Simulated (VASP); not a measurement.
Al, 2 atoms in the cell. Symmetry: P6_3/mmc, No. 194, hexagonal system. Conventional cell: a = 2.830 Å, b = 2.830 Å, c = 4.705 Å, α = 90.00°, β = 90.00°, γ = 120.00°. Al (site symmetry -6m2) has 12 Al at 2.83 to 2.86 Å within 3.7 Å. This isn't the form of Al at room conditions, which is fcc.

| Property | Result |
| --- | --- |
| Program | VASP 6.6.1 |
| Task | single point |
| Functional | PBEsol |
| Potentials or basis | VASP PAW PBE potentials, release 64 (Al) |
| Cutoff | 500 eV |
| k mesh | 18 × 18 × 10 |
| Occupations | gaussian, width 0.1 eV |
| Spin | no spin polarisation |
| Dipole correction | no |
| Further INCAR settings | ALGO = Normal; EDIFF = 1e-06; NBANDS = 10 |

Potentials or basis: VASP PAW PBE potentials, release 64 (Al).

Command:

```bash
$ cat potpaw_PBE.64/Al/POTCAR > POTCAR
$ mpirun -np 1 vasp_std > vasp.out
```

Hardware: 1 thread of Intel Xeon 8481C (shared host).

Question: How long does it take, and how much memory?

Answer: It took 39 s on 1 thread of Intel Xeon 8481C, with other jobs on the host, peak memory 0.18 GiB. Counts: scf iterations 10, k points 222.
